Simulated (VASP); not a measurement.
Set up this calculation in VASP 6.6.1, as the native input.

| Item | Value |
| --- | --- |
| Task | single point |
| Functional | PBEsol |
| Potentials or basis | VASP PAW PBE potentials, release 64 (Re) |
| Cutoff | 520 eV |
| k mesh | 20 × 20 × 20 |
| Occupations | gaussian, width 0.15 eV |
| Spin | no spin polarisation |
| Dipole correction | no |
| Further INCAR settings | ALGO = Fast; EDIFF = 1e-06; NBANDS = 10 |

The structure of Re lies in POSCAR:

```
Re
1.0
    0.0000000000      2.0046250000      2.0342500000
    2.0046250000      0.0000000000      2.0342500000
    2.0046250000      2.0046250000      0.0000000000
Re
1
Direct
    0.0000000000      0.0000000000      0.0000000000
```

This isn't the form of Re at room conditions, which is hcp.

This cell differs from its parent crystal: strain +0.015 along x and y, +0.030 along z.

One way to write it, as run:

INCAR

```
ALGO = Fast
EDIFF = 1E-6
ENCUT = 520
GGA = PS
ISIF = 2
ISMEAR = 0
LASPH = True
LCHARG = False
LREAL = False
LWAVE = False
NBANDS = 10
NELM = 100
PREC = Accurate
SIGMA = 0.15
```

KPOINTS

```
k-points
0
Gamma
  20 20 20
```

Potentials or basis: VASP PAW PBE potentials, release 64 (Re).

Launch:

```sh
$ cat potpaw_PBE.64/Re/POTCAR > POTCAR
$ mpirun -np 1 vasp_std > vasp.out
```

It gave:

```yaml
Pressure: -34.9 GPa
Band_gap_on_the_k_mesh: zero (an odd number of electrons rules out a gap without spin polarisation)
```

Caveat: the cell differs from its parent crystal (strain +0.015 along x and y, +0.030 along z); the cell stands under tension; the PAW data sets were made with another functional, which shifts forces and pressure a little; spin-orbit coupling is left out, which moves the levels of the heavy elements.

It took 3.5 min on 1 thread of Oxide Virtual Turin-like Processor, on a shared host, peak memory 0.2 GiB.
